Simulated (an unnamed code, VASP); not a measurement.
## One calculation of SiRu, two programs

The input POSCAR:

```
SiRu
1.0
    2.9124948224      0.0000000000      0.0000000000
    0.0000000000      2.9124948224      0.0000000000
    0.0000000000      0.0000000000      2.9124948224
Si Ru
1 1
Direct
    0.5000000000      0.5000000000      0.5000000000
    0.0000000000      0.0000000000      0.0000000000
```

The input INCAR.step1:

```
SYSTEM = SiRu
PREC = Accurate ; ENCUT = 550
ISMEAR = -1 ; SIGMA = 0.02
LREAL = .FALSE. ; LASPH = .TRUE.
NELM = 120 ; NBANDS = 16
GGA = PE ; ALGO = Normal
EDIFF = 1E-5 ; LWAVE = .TRUE.
LCHARG = .FALSE. ; GGA_COMPAT = .FALSE.
```

INCAR.step2

```
SYSTEM = SiRu
PREC = Accurate ; ENCUT = 550
EDIFF = 1E-6 ; ISMEAR = -1
SIGMA = 0.02 ; LREAL = .FALSE.
LASPH = .TRUE. ; NELM = 120
ALGO = Normal ; ISIF = 2
LWAVE = .FALSE. ; LCHARG = .FALSE.
METAGGA = R2SCAN ; LMIXTAU = .TRUE.
NBANDS = 16 ; ISTART = 1
GGA_COMPAT = .FALSE.
```

The input KPOINTS:

```
regular mesh
0
G
  8 8 8
  0 0 0
```

Input for the unnamed code:

```yaml
crystal:
  lattice:
    - [2.9124948224, 0.0, 0.0]
    - [0.0, 2.9124948224, 0.0]
    - [0.0, 0.0, 2.9124948224]
  atoms:
    - { symbol: Si, position: [0.5, 0.5, 0.5] }
    - { symbol: Ru, position: [0.0, 0.0, 0.0] }
kpoints:
  mp_grid: { grid: [8, 8, 8] }
  band_path:
    path:
      - [0.0, 0.0, 0.0]
      - [0.0, 0.5, 0.0]
      - [0.5, 0.5, 0.0]
      - [0.5, 0.5, 0.5]
      - [0.375, 0.375, 0.375]
      - [0.25, -0.5, -0.5]
    npoints: 1
hamiltonian:
  xc: r2scan
scf:
  occupations: { method: fermi_dirac, width: 0.02 }
  n_extra_bands: 4
output:
  forces: true
  stress: true
  eigenvalues: true
```

Alike in both runs: task single point; functional r2SCAN; k mesh 8 × 8 × 8; occupations fermi-dirac, width 0.02 eV; no spin polarisation.

|  | VASP | unnamed code |
| --- | --- | --- |
| version | VASP 6.6.1 | unnamed code |
| potentials or method | VASP PAW PBE potentials, release 64 (Si, Ru_pv) | plane waves, PAW |
| plane-wave cutoff (eV) | 550 | 500 |
| valence electrons in the cell | 18 | 20 |

VASP gave:

* pressure (GPa): 0.8

Q: Which values does the unnamed code return?

A: Pressure (GPa): 0.0.

VASP's potentials were made for PBE, not for r2SCAN. With one functional, cell and mesh, what is left measures potentials, basis and numerics. VASP's potentials hold 18 valence electrons a cell and the unnamed code's 20, so a difference there can come from the potentials and not from the codes.

Time and hardware:

- unnamed code: 1.3 s of wall time on 1 thread of an AMD EPYC 9R45 (Zen 5), started by `dft run input.yaml --threads 1 --pin off --max-ram 2304MiB --backend cpu --events-out ev --progress --plain --runs-dir out`.

Each time is that of a single run on a shared host, so it is rough. A run may also have computed things that aren't shown. The unnamed code was a development build. These times show the scale of the cost.
